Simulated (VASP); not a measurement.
# CsBr (Fm-3m) in VASP: settings compared

Aim: see how the results for CsBr move with the level of theory and the settings. Levels: PBE, LDA. Tasks: single point.

All numbers are computed with VASP 6.6.1; they aren't measurements. Logs are shortened: lines on timing, memory, paths and dates and some standing lists are left out, and cuts for length are marked.

### Step 1. The cell of the first run

The structure is cubic, space group Fm-3m (No. 225). The conventional cell has a = 7.279 Å, b = 7.279 Å, c = 7.279 Å, α = 90.00°, β = 90.00°, γ = 90.00°. Cs (site symmetry m-3m) has 6 Br at 3.64 Å within 4.8 Å. Within 4.8 Å of Br (site symmetry m-3m) lie 6 Cs at 3.64 Å.

### Step 2. Single point, PBE

The input, INCAR:

```
PREC     = Accurate       # precision mode
ENCUT    = 500            # plane-wave cutoff, eV
EDIFF    = 1E-6           # SCF threshold, eV
ISMEAR   = -1             # smearing method
SIGMA    = 0.1            # smearing width, eV
LREAL    = F              # projectors in reciprocal space
LASPH    = T              # aspherical terms in the spheres
NELM     = 120            # most SCF steps
ALGO     = Normal         # electronic algorithm
ISIF     = 2              # what is computed and relaxed
LWAVE    = F              # write WAVECAR
LCHARG   = F              # write CHGCAR
GGA      = PE             # functional
NBANDS   = 15             # bands
GGA_COMPAT= F
```

The input, KPOINTS:

```
Automatic mesh
0
Gamma
  4 4 4
```

The input, POSCAR:

```
CsBr
1.0
    0.0000000000      3.6395080000      3.6395080000
    3.6395080000      0.0000000000      3.6395080000
    3.6395080000      3.6395080000      0.0000000000
Cs Br
1 1
Direct
    0.0000000000      0.0000000000      0.0000000000
    0.5000000000      0.5000000000      0.5000000000
```

Potentials or basis: VASP PAW PBE potentials, release 64 (Cs_sv, Br).

On the command line:

```sh
$ cat potpaw_PBE.64/Cs_sv/POTCAR potpaw_PBE.64/Br/POTCAR > POTCAR
$ mpirun -np 1 vasp_std > vasp.out
```

OUTCAR:

```text
PREC = Accurate
   ENCUT = 500
   EDIFF = 1E-6
   ISMEAR = -1
   LREAL = F
   LASPH = T
   NELM = 120
   ISIF = 2
   GGA = PE

 ion  position               nearest neighbor table
   1  0.000  0.000  0.000-
   2  0.500  0.500  0.500-

  LATTYP: Found a face centered cubic cell.
 ALAT       =     7.2790160000

  Lattice vectors:

 A1 = (   0.0000000000,   3.6395080000,   3.6395080000)
 A2 = (   3.6395080000,   0.0000000000,   3.6395080000)
 A3 = (   3.6395080000,   3.6395080000,   0.0000000000)

Analysis of symmetry for initial positions (statically):
=====================================================================
 Subroutine PRICEL returns:
 Original cell was already a primitive cell.

 Routine SETGRP: Setting up the symmetry group for a
 face centered cubic supercell.

 Subroutine GETGRP returns: Found 48 space group operations
 (whereof 48 operations were pure point group operations)
 out of a pool of 48 trial point group operations.

The static configuration has the point symmetry O_h .

Analysis of symmetry for dynamics (positions and initial velocities):
=====================================================================
 Subroutine PRICEL returns:
 Original cell was already a primitive cell.

 Routine SETGRP: Setting up the symmetry group for a
 face centered cubic supercell.

 Subroutine GETGRP returns: Found 48 space group operations
 (whereof 48 operations were pure point group operations)
 out of a pool of 48 trial point group operations.

The dynamic configuration has the point symmetry O_h .

 Subroutine INISYM returns: Found 48 space group operations
 (whereof 48 operations are pure point group operations),
 and found     1 'primitive' translations

----------------------------------------------------------------------------------------

                                     Primitive cell

  volume of cell :      96.4180

  direct lattice vectors                    reciprocal lattice vectors
     0.000000000  3.639508000  3.639508000    -0.137381206  0.137381206  0.137381206
     3.639508000  0.000000000  3.639508000     0.137381206 -0.137381206  0.137381206
     3.639508000  3.639508000  0.000000000     0.137381206  0.137381206 -0.137381206

  length of vectors
     5.147041574  5.147041574  5.147041574     0.237951230  0.237951230  0.237951230

  position of ions in fractional coordinates (direct lattice)
     0.000000000  0.000000000  0.000000000
     0.500000000  0.500000000  0.500000000

  ion indices of the primitive-cell ions
   primitive index   ion index
                 1           1
                 2           2

----------------------------------------------------------------------------------------

 KPOINTS: Automatic mesh

Automatic generation of k-mesh.
 Grid dimensions read from file:
 generate k-points for:    4    4    4

 Generating k-lattice:

  Cartesian coordinates                     Fractional coordinates (reciprocal lattice)
    -0.034345302  0.034345302  0.034345302     0.250000000  0.000000000  0.000000000
     0.034345302 -0.034345302  0.034345302     0.000000000  0.250000000  0.000000000
     0.034345302  0.034345302 -0.034345302     0.000000000  0.000000000  0.250000000

  Length of vectors
     0.059487807  0.059487807  0.059487807

  Shift w.r.t. Gamma in fractional coordinates (k-lattice)
     0.000000000  0.000000000  0.000000000

 Subroutine IBZKPT returns following result:
 ===========================================

 Found      8 irreducible k-points:

 Following reciprocal coordinates:
            Coordinates               Weight
  0.000000  0.000000  0.000000      1.000000
  0.250000  0.000000  0.000000      8.000000
  0.500000  0.000000  0.000000      4.000000
  0.250000  0.250000  0.000000      6.000000
  0.500000  0.250000  0.000000     24.000000
 -0.250000  0.250000  0.000000     12.000000
  0.500000  0.500000  0.000000      3.000000
 -0.250000  0.500000  0.250000      6.000000
   k-points           NKPTS =      8   k-points in BZ     NKDIM =      8   number of bands    NBANDS=     15
   number of dos      NEDOS =    301   number of ions     NIONS =      2
   total plane-waves  NPLWV =  64000
   dimension x,y,z NGX =    40 NGY =   40 NGZ =   40
   dimension x,y,z NGXF=    80 NGYF=   80 NGZF=   80
   ions per type =               1   1
   NGX,Y,Z   is equivalent  to a cutoff of  12.92, 12.92, 12.92 a.u.
   NGXF,Y,Z  is equivalent  to a cutoff of  25.84, 25.84, 25.84 a.u.
 SYSTEM =  unknown system
   PREC   = accura    normal or accurate (medium, high low for compatibility)
   ISTART =      0    job   : 0-new  1-cont  2-samecut
   ICHARG =      2    charge: 1-file 2-atom 10-const
   ISPIN  =      1    spin polarized calculation?
   LNONCOLLINEAR =      F non collinear calculations
   LSORBIT =      F    spin-orbit coupling
   LASPH  =      T    aspherical Exc in radial PAW
   ENCUT  =  500.0 eV  36.75 Ry    6.06 a.u.   9.38  9.38  9.38*2*pi/ulx,y,z
   NELM   =    120;   NELMIN=  2; NELMDL= -5     # of ELM steps
   EDIFF  = 0.1E-05   stopping-criterion for ELM
   LREAL  =      F    real-space projection
   EDIFFG = 0.1E-04   stopping-criterion for IOM
   NSW    =      0    number of steps for IOM
   IBRION =     -1    ionic relax: 0-MD 1-quasi-New 2-CG
   NFREE  =      0    steps in history (QN), initial steepest desc. (CG)
   ISIF   =      2    stress and relaxation
   ISYM   =      2    0-nonsym 1-usesym 2-fastsym
   POTIM  = 0.5000    time-step for ionic-motion
   TEBEG  =    0.0;   TEEND  =   0.0 temperature during run
   PSTRESS=    0.0 pullay stress
   NELECT =      16.0000    total number of electrons
   NUPDOWN=      -1.0000    fix difference up-down
   EMIN   =  10.00;   EMAX   =-10.00  energy-range for DOS
   EFERMI =   0.00;   METHOD = LEGACY
   ISMEAR =    -1;   SIGMA  =   0.10  broadening in eV -4-tet -1-fermi 0-gaus
   EFERMI_NEDOS =   21; number of points for ismear=-14 and -15
   IALGO  =     38    algorithm
   IMIX   =      4    mixing-type and parameters
     AMIX     =   0.40;   BMIX     =  1.00
     AMIX_MAG =   1.60;   BMIX_MAG =  1.00
  volume/ion in A,a.u.               =      48.21       325.33
  Fermi-wavevector in a.u.,A,eV,Ry     =   0.899626  1.700047 11.011569  0.809327
  Thomas-Fermi vector in A             =   2.022483
   LORBIT       =      0    0 simple, 1 ext, 2 COOP (PROOUT), +10 PAW based schemes
   GGA     = PE    functional components
   LHFCALC =     F    Hartree Fock is set to
   AEXX    =    0.0000 exact exchange contribution
   IVDW    =     0    specifies the selected vdW correction
   LEPSILON=     F    determine dielectric tensor
   LRPA    =     F    only Hartree local field effects (RPA)
 non-spin polarized calculation
  energy-cutoff  :      500.00
  volume of cell :       96.42
 maximum number of plane-waves:      2468
 NGX is ok and might be reduce to    40
   NGX = 19   NGY = 19   NGZ = 19

 number of electron      15.9999999 magnetization

 Free energy of the ion-electron system (eV)
  ---------------------------------------------------
  ext. energy  EPLUGINS =         0.00000000
  ---------------------------------------------------
  free energy    TOTEN  =        -6.09674869 eV

  energy without entropy =       -6.09674869  energy(sigma->0) =       -6.09674869

 E-fermi :   0.8383     XC(G=0):  -7.0641

 val. band max:       -1.5385662890   @ k =   0.0000   0.0000   0.0000
 cond. band min:       2.8356202245   @ k =   0.0000   0.0000   0.0000
 fundamental gap:      4.3741865134
 Fermi energy:         0.8383160746

 k-point     1 :       0.0000    0.0000    0.0000
  band No.  band energies     occupation
      1     -20.8858      2.00000
      2     -13.5781      2.00000
      3      -7.6479      2.00000
      4      -7.6479      2.00000
      5      -7.6479      2.00000
      6      -1.5386      2.00000
      7      -1.5386      2.00000
      8      -1.5386      2.00000
      9       2.8356      0.00000
     10       4.9324      0.00000
     11       4.9324      0.00000
     12       4.9324      0.00000
     13       5.7084      0.00000
     14       5.7084      0.00000
     15       8.4972      0.00000

 k-point     2 :       0.2500    0.0000    0.0000
  band No.  band energies     occupation
      1     -20.8753      2.00000
      2     -13.5982      2.00000
      3      -7.6774      2.00000
      4      -7.6515      2.00000
      5      -7.6515      2.00000
      6      -1.9400      2.00000
      7      -1.7265      2.00000
      8      -1.7265      2.00000
      9       4.0142      0.00000
     10       4.8784      0.00000
     11       5.5655      0.00000
     12       5.5655      0.00000
     13       6.5602      0.00000
     14       6.5602      0.00000
     15       9.8845      0.00000

 k-point     3 :       0.5000    0.0000    0.0000
  band No.  band energies     occupation
      1     -20.8647      2.00000
      2     -13.6184      2.00000
      3      -7.7071      2.00000
      4      -7.6550      2.00000
      5      -7.6550      2.00000
      6      -2.2553      2.00000
      7      -1.8981      2.00000
      8      -1.8981      2.00000
      9       5.2162      0.00000
     10       5.4176      0.00000
     11       6.6648      0.00000
     12       6.6648      0.00000
     13       8.3353      0.00000
     14       8.3436      0.00000
     15       8.3568      0.00000
[... 55 lines left out ...]
 k-point     7 :       0.5000    0.5000    0.0000
  band No.  band energies     occupation
      1     -20.8596      2.00000
      2     -13.5728      2.00000
      3      -7.9517      2.00000
      4      -7.7691      2.00000
      5      -7.7691      2.00000
      6      -1.6525      2.00000
      7      -1.5650      2.00000
      8      -1.5650      2.00000
      9       3.5371      0.00000
     10       5.1816      0.00000
     11       6.6206      0.00000
     12       7.1520      0.00000
     13       7.1796      0.00000
     14       7.9088      0.00000
     15       7.9088      0.00000

 k-point     8 :      -0.2500    0.5000    0.2500
  band No.  band energies     occupation
      1     -20.8591      2.00000
      2     -13.5874      2.00000
      3      -7.8613      2.00000
      4      -7.8613      2.00000
      5      -7.6593      2.00000
      6      -1.9550      2.00000
      7      -1.6335      2.00000
      8      -1.6335      2.00000
      9       4.8704      0.00000
     10       4.8704      0.00000
     11       5.9113      0.00000
     12       6.6869      0.00000
     13       7.9340      0.00000
     14       8.0304      0.00000
     15       9.3734      0.00000

------------------------ aborting loop because EDIFF is reached ----------------------------------------

  FORCE on cell =-STRESS in cart. coord.  units (eV):
  Direction    XX          YY          ZZ          XY          YZ          ZX
  --------------------------------------------------------------------------------------
  -------------------------------------------------------------------------------------
  Total        0.3355299      0.3355299      0.3355299     -0.0000000     -0.0000000      0.0000000
  in kB        5.5754998      5.5754998      5.5754998     -0.0000000     -0.0000000      0.0000000
  external PRESSURE =       5.5754998 kB  Pullay stress =       0.0000000 kB

 VOLUME and BASIS-vectors are now :
 -----------------------------------------------------------------------------
  energy-cutoff  :      500.00
  volume of cell :       96.42
      direct lattice vectors                 reciprocal lattice vectors
     0.000000000  3.639508000  3.639508000    -0.137381206  0.137381206  0.137381206
     3.639508000  0.000000000  3.639508000     0.137381206 -0.137381206  0.137381206
     3.639508000  3.639508000  0.000000000     0.137381206  0.137381206 -0.137381206

 POSITION                                       TOTAL-FORCE (eV/Angst)
 -----------------------------------------------------------------------------------
      0.00000      0.00000      0.00000        -0.000000      0.000000      0.000000
      3.63951      3.63951      3.63951         0.000000      0.000000     -0.000000
 -----------------------------------------------------------------------------------
    total drift:                                0.000000     -0.000000      0.000000

  FREE ENERGIE OF THE ION-ELECTRON SYSTEM (eV)
  ---------------------------------------------------
  free  energy   TOTEN  =        -6.0967486933 eV

  energy  without entropy=       -6.0967486930  energy(sigma->0) =       -6.09674869
```

Run time: 35 s. Hardware: 1 thread of Intel Xeon 8259CL, shared host; peak memory 0.23 GiB.

What came out:

- Free energy: -6.0967 eV
- Pressure: 0.6 GPa
- Band gap on the k mesh: 4.37 eV, direct

Caveat: spin-orbit coupling is left out, which moves the levels of the heavy elements.

### Step 3. Single point, PBE

The input, INCAR:

```
SYSTEM = CsBr
PREC     = Accurate       ! precision mode
ENCUT    = 500            ! plane-wave cutoff, eV
EDIFF    = 1E-6           ! SCF threshold, eV
ISMEAR   = -1             ! smearing method
SIGMA    = 0.1            ! smearing width, eV
LREAL    = .FALSE.        ! projectors in reciprocal space
LASPH    = .TRUE.         ! aspherical terms in the spheres
NELM     = 120            ! most SCF steps
ALGO     = Normal         ! electronic algorithm
ISIF     = 2              ! what is computed and relaxed
LWAVE    = .FALSE.        ! write WAVECAR
LCHARG   = .FALSE.        ! write CHGCAR
GGA      = PE             ! functional
NBANDS   = 15             ! bands
GGA_COMPAT= .FALSE.
```

The input, KPOINTS:

```
Automatic mesh
0
G
  4 4 4
  0 0 0
```

POSCAR is that of step 2.

Potentials or basis: VASP PAW PBE potentials, release 64 (Cs_sv, Br).

On the command line:

```sh
$ cat potpaw_PBE.64/Cs_sv/POTCAR potpaw_PBE.64/Br/POTCAR > POTCAR
$ mpirun -np 1 vasp_std > vasp.out
```

Run time: 35 s. Hardware: 1 thread of Intel Xeon 8259CL, shared host; peak memory 0.23 GiB.

The run converged. Its results:

* Free energy: -6.0967 eV
* Pressure: 0.6 GPa
* Band gap on the k mesh: 4.37 eV, direct

Levels at points of the mesh, in eV from the valence-band top:
| k point | band 5 | band 6 | band 7 | band 8 | band 9 | band 10 | band 11 | band 12 |
| --- | --- | --- | --- | --- | --- | --- | --- | --- |
| (0.00, 0.00, 0.00) | -6.11 | 0.00 | 0.00 | 0.00 | 4.37 | 6.47 | 6.47 | 6.47 |
| (0.50, 0.00, 0.00) | -6.12 | -0.72 | -0.36 | -0.36 | 6.75 | 6.96 | 8.20 | 8.20 |
| (0.50, 0.50, 0.00) | -6.23 | -0.11 | -0.03 | -0.03 | 5.08 | 6.72 | 8.16 | 8.69 |

Caveat: spin-orbit coupling is left out, which moves the levels of the heavy elements. A hybrid or GW would open this gap; PBE tends to underestimate it.

### Step 4. Single point, LDA

The input, INCAR:

```
SYSTEM = CsBr
  PREC = Accurate
  ENCUT = 500
  EDIFF = 1E-6
  ISMEAR = 1
  SIGMA = 0.05
  LREAL = .False.
  LASPH = .True.
  NELM = 120
  ALGO = Normal
  ISIF = 2
  LWAVE = .False.
  LCHARG = .False.
  NBANDS = 15
  GGA_COMPAT = .False.
```

The input, KPOINTS:

```
Automatic mesh
0
Gamma
  4 4 4
  0 0 0
```

POSCAR is that of step 3.

Potentials or basis: VASP PAW LDA potentials, release 64 (Cs_sv, Br).

On the command line:

```sh
$ cat potpaw_LDA.64/Cs_sv/POTCAR potpaw_LDA.64/Br/POTCAR > POTCAR
$ mpirun -np 1 vasp_std > vasp.out
```

It took 24 s on 1 thread of Intel Xeon 8259CL, shared host; peak memory 0.19 GiB.

It converged, with:

- Free energy: -6.6867 eV
- Pressure: -1.3 GPa
- Band gap on the k mesh: 3.98 eV, direct

Levels at points of the mesh, in eV from the valence-band top:
| k point | band 6 | band 7 | band 8 | band 9 | band 10 | band 11 |
| --- | --- | --- | --- | --- | --- | --- |
| (0.00, 0.00, 0.00) | 0.00 | 0.00 | 0.00 | 3.98 | 6.26 | 6.26 |
| (0.50, 0.00, 0.00) | -0.77 | -0.38 | -0.38 | 6.48 | 6.60 | 8.03 |
| (0.50, 0.50, 0.00) | -0.12 | -0.03 | -0.03 | 4.79 | 6.44 | 8.05 |

Caveat: spin-orbit coupling is left out, which moves the levels of the heavy elements.

### Step 5. Single point, PBE

The input, INCAR:

```
SYSTEM = CsBr
PREC = Accurate
ENCUT = 500
EDIFF = 1E-6
ISMEAR = 1
SIGMA = 0.01
LREAL = .FALSE.
LASPH = .TRUE.
NELM = 120
ALGO = Normal
ISIF = 2
LWAVE = .FALSE.
LCHARG = .FALSE.
GGA = PE
NBANDS = 15
GGA_COMPAT = .FALSE.
```

The input, KPOINTS:

```
Automatic mesh
0
G
  4 4 4
  0 0 0
```

POSCAR is that of step 4.

Potentials or basis: VASP PAW PBE potentials, release 64 (Cs_sv, Br).

On the command line:

```sh
$ cat potpaw_PBE.64/Cs_sv/POTCAR potpaw_PBE.64/Br/POTCAR > POTCAR
$ mpirun -np 1 vasp_std > vasp.out
```

Wall time 33 s (1 thread of Intel Xeon 8259CL, shared host); peak memory 0.23 GiB.

It converged, with:

```yaml
Free_energy: -6.0967 eV
Pressure: 0.6 GPa
Band_gap_on_the_k_mesh: 4.37 eV, direct
```

Levels at points of the mesh, in eV from the valence-band top:
```csv
k point,band 4,band 5,band 6,band 7,band 8,band 9,band 10,band 11,band 12,band 13
"(0.00, 0.00, 0.00)",-6.11,-6.11,0.00,0.00,0.00,4.37,6.47,6.47,6.47,7.25
"(0.50, 0.00, 0.00)",-6.12,-6.12,-0.72,-0.36,-0.36,6.75,6.96,8.20,8.20,9.87
"(0.50, 0.50, 0.00)",-6.23,-6.23,-0.11,-0.03,-0.03,5.08,6.72,8.16,8.69,8.72
```

Caveat: spin-orbit coupling is left out, which moves the levels of the heavy elements.

[end of part 1 of 2]
